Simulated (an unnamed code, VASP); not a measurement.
## Two plane-wave programs on RuW9

```
W Ru
1.0
     1.83812    2.59949    0.00000
    -3.67624    2.59949    0.00000
     0.00000    0.00000   21.00486
W Ru
9 1
Direct
  0.00000 0.00000 0.29162
  0.50000 0.50000 0.29139
  0.50000 0.00000 0.39119
  0.00000 0.50000 0.39601
  0.50000 0.50000 0.50000
  0.50000 0.00000 0.60881
  0.00000 0.50000 0.60399
  0.00000 0.00000 0.70838
  0.50000 0.50000 0.70861
  0.00000 0.00000 0.50000
```

Alike in both runs: functional PBE; k mesh 12 × 8 × 1; occupations methfessel-paxton of order 1, width 0.1 eV; no spin polarisation.

The unnamed code relaxed the structure, and its values are those at the end. VASP's run is a single point on that final structure, the one shown.

|  | VASP | unnamed code |
| --- | --- | --- |
| version | VASP 6.6.1 | unnamed code |
| potentials or method | VASP PAW PBE potentials, release 64 (W_sv, Ru_pv), cutoff 520 eV | scalar-relativistic, plane waves, PAW |
| valence electrons in the cell | 140 | 142 |

|  | VASP | unnamed code | unnamed code less VASP |
| --- | --- | --- | --- |
| gap on the k mesh at the Fermi level (eV) | none | none | - |
| rms of the force components (eV/Å) | 0.013 | 0.001 | -0.0123 |

A gap of «none» marks a metal or a gap that the smearing closes. With one functional, cell and mesh, what is left measures potentials, basis and numerics. VASP's potentials hold 140 valence electrons a cell and the unnamed code's 142, so a difference there can come from the potentials and not from the codes. The unnamed code's warnings: vacuum density over bound.

Neither program's run includes spin-orbit coupling.

Time and hardware:

|  | unnamed code | VASP |
| --- | --- | --- |
| wall time | 102 s | not given |
| run on | 4 threads | 1 core |
| processor | Intel Xeon Platinum 8488C (Sapphire Rapids) | Intel Xeon Platinum 8259CL (Skylake/Cascade Lake) |
| launch command | `dft run input.yaml --threads 4 --pin off --max-ram 10240MiB --backend cpu --events-out ev --progress --plain --runs-dir out` | `mpirun -np 1 vasp_std > vasp.out` |

Each run was timed once on a shared host, so it is rough. The unnamed code's time covers its whole relaxation, of 6 steps. The unnamed code was a development build. These times show the scale of the cost.
